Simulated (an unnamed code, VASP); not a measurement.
**Two plane-wave programs on CuI**

```
I Cu
1.0
     4.29780    0.00000    0.00000
    -2.14890    3.72200    0.00000
     0.00000    0.00000   19.38642
I Cu
2 2
Direct
  0.33333 0.66667 0.38687
  0.66667 0.33333 0.56788
  0.66667 0.33333 0.43212
  0.00000 0.00000 0.61313
```

Alike in both runs: task relaxation of the atoms; functional PBE; k mesh 6 × 6 × 1; occupations gaussian, width 0.05 eV; no spin polarisation.

```csv
,VASP,unnamed code
version,VASP 6.6.1,unnamed code
potentials or method,"VASP PAW PBE potentials, release 64 (I, Cu)","scalar-relativistic, plane waves, PAW"
plane-wave cutoff (eV),520,420
valence electrons in the cell,36,72
```

|  | VASP | unnamed code | unnamed code less VASP |
| --- | --- | --- | --- |
| gap on the k mesh at the Fermi level, each at its own relaxed structure (eV) | 1.70 | 1.70 | -0.006 |

VASP's potentials hold 36 valence electrons a cell and the unnamed code's 72, so a difference there can come from the potentials and not from the codes.

Spin-orbit coupling is off throughout.

Cost of the runs:

|  | VASP | unnamed code |
| --- | --- | --- |
| wall time | not given | 182 s |
| run on | 1 core | 1 thread |
| processor | AMD EPYC 7R43 (Zen 3) | Arm Neoverse V1 |
| launch command | `mpirun -np 1 vasp_std > vasp.out` | `dft run input.yaml --threads 1 --pin off --max-ram 2560MiB --backend cpu --events-out ev --progress --plain --runs-dir out` |

Each run was timed once on a host shared with other jobs, which can slow it. The unnamed code's time covers its whole relaxation, of 16 steps. The unnamed code was a development build. These times show the scale of the cost.
